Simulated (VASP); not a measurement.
A run of VASP 6.6.1 is set up as follows.

Contents of INCAR:

```
PREC = Accurate
ENCUT = 600
EDIFF = 1E-6
ISMEAR = 0
SIGMA = 0.01
LREAL = F
LASPH = T
NELM = 120
ALGO = Normal
ISIF = 2
LWAVE = F
LCHARG = F
GGA = PS
NBANDS = 114
GGA_COMPAT = F
```

Contents of KPOINTS:

```
Automatic mesh
0
Gamma
  2 2 2
  0.5 0.5 0.5
```

POSCAR

```
ZrO2
1.0
   -4.2511892966      0.0000000000     -5.2149190201
    5.1282203850      5.2112696573     -0.0073855488
    5.1282203850     -5.2112696573     -0.0073855488
Zr O
8 16
Direct
    0.2093860344      0.4444780308      0.4877185598
    0.2093860344      0.9444780308      0.9877185598
    0.7093860344      0.4877185598      0.9444780308
    0.7093860344      0.9877185598      0.4444780308
    0.2906139656      0.0122814402      0.5555219692
    0.2906139656      0.5122814402      0.0555219692
    0.7906139656      0.0555219692      0.0122814402
    0.7906139656      0.5555219692      0.5122814402
    0.1587563995      0.6961067528      0.5326812313
    0.1587563995      0.1961067528      0.0326812313
    0.6587563995      0.0326812313      0.6961067528
    0.6587563995      0.5326812313      0.1961067528
    0.9796604024      0.3943876862      0.1366599986
    0.9796604024      0.8943876862      0.6366599986
    0.5203395976      0.3633400014      0.6056123138
    0.5203395976      0.8633400014      0.1056123138
    0.4796604024      0.1366599986      0.8943876862
    0.4796604024      0.6366599986      0.3943876862
    0.0203395976      0.1056123138      0.3633400014
    0.0203395976      0.6056123138      0.8633400014
    0.3412436005      0.4673187687      0.8038932472
    0.3412436005      0.9673187687      0.3038932472
    0.8412436005      0.8038932472      0.9673187687
    0.8412436005      0.3038932472      0.4673187687
```

Potentials or basis: VASP PAW PBE potentials, release 64 (Zr_sv, O).

Launch:

```console
$ cat potpaw_PBE.64/Zr_sv/POTCAR potpaw_PBE.64/O/POTCAR > POTCAR
$ mpirun -np 1 vasp_std > vasp.out
```

Problem. What does it give for the pressure?

Solution. 0.3 GPa.

Problem. Predict the largest force.

Solution. 0.029 eV/Å.

Forces on the atoms (eV/Å):
```
Zr  -0.020  0.016 -0.014
Zr  -0.020  0.016 -0.014
Zr  -0.020 -0.016 -0.014
Zr  -0.020 -0.016 -0.014
Zr   0.020  0.016  0.014
Zr   0.020  0.016  0.014
Zr   0.020 -0.016  0.014
Zr   0.020 -0.016  0.014
O    0.003 -0.004 -0.007
O    0.003 -0.004 -0.007
O    0.003  0.004 -0.007
O    0.003  0.004 -0.007
O    0.005  0.000 -0.003
O    0.005  0.000 -0.003
O   -0.005  0.000  0.003
O   -0.005  0.000  0.003
O    0.005  0.000 -0.003
O    0.005  0.000 -0.003
O   -0.005  0.000  0.003
O   -0.005  0.000  0.003
O   -0.003 -0.004  0.007
O   -0.003 -0.004  0.007
O   -0.003  0.004  0.007
O   -0.003  0.004  0.007
```

Caveat: the k points lie up to 0.56 Å⁻¹ apart; the PAW data sets were made with another functional, which shifts forces and pressure a little.

Time and hardware: the PBEsol single point behind this (24 atoms in its input) took 5.6 min of wall time on one MPI rank of virtual AMD Turin. The host was shared with other jobs, which can slow a run.
